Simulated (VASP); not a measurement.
A run of VASP 6.6.1 is set up as follows.

File POSCAR:

```
Cr
1.0
    2.5364700000      0.0000000000      0.0000000000
   -1.2682350000      2.1966490000      0.0000000000
    0.0000000000      0.0000000000      4.7176440000
Cr
2
Direct
    0.3333300000      0.6666700000      0.2500000000
    0.6666600000      0.3333300000      0.7500000000
```

The input INCAR.step1:

```
PREC     = Accurate       # precision mode
ENCUT    = 520            # plane-wave cutoff, eV
ISMEAR   = -1             # smearing method
SIGMA    = 0.1            # smearing width, eV
LREAL    = False          # projectors in reciprocal space
LASPH    = True           # aspherical terms in the spheres
NELM     = 60             # most SCF steps
NBANDS   = 19             # bands
GGA      = PE             # functional
ALGO     = Normal         # electronic algorithm
EDIFF    = 1E-4           # SCF threshold, eV
LWAVE    = True           # write WAVECAR
LCHARG   = False          # write CHGCAR
```

INCAR.step2

```
PREC     = Accurate       # precision mode
ENCUT    = 520            # plane-wave cutoff, eV
EDIFF    = 1E-7           # SCF threshold, eV
ISMEAR   = -1             # smearing method
SIGMA    = 0.1            # smearing width, eV
LREAL    = False          # projectors in reciprocal space
LASPH    = True           # aspherical terms in the spheres
NELM     = 60             # most SCF steps
ALGO     = Normal         # electronic algorithm
ISIF     = 2              # what is computed and relaxed
LWAVE    = False          # write WAVECAR
LCHARG   = False          # write CHGCAR
METAGGA  = R2SCAN         # meta-GGA
LMIXTAU  = True         
NBANDS   = 19             # bands
ISTART   = 1
```

Contents of KPOINTS:

```
regular mesh
0
Gamma
  15 15 7
```

Potentials or basis: VASP PAW PBE potentials, release 64 (Cr_pv).

Command:

```console
$ cat potpaw_PBE.64/Cr_pv/POTCAR > POTCAR
$ cp INCAR.step1 INCAR
$ mpirun -np 1 vasp_std > vasp.out
$ cp INCAR.step2 INCAR
$ mpirun -np 1 vasp_std > vasp.out
```

Predict the band gap on the k mesh.

zero (band 12 reaches 9.96 eV, above the bottom of band 13 at 8.74 eV).

What does it give for the pressure?

-22.2 GPa.

Stress tensor (GPa, compression positive):
```
-21.09   0.00   0.00
  0.00 -21.09   0.00
  0.00   0.00 -24.55
```

Caveat: the PAW data sets were made with another functional, which shifts forces and pressure a little; the run has no spin polarisation. Spin polarisation is off, so any magnetic state and its effect on volume and gap are missing.

Timing: the r2SCAN single point behind this (2 atoms in its input) took 19 min (wall time) on one MPI rank of AMD EPYC 7571. The host was shared, so the time is rough.
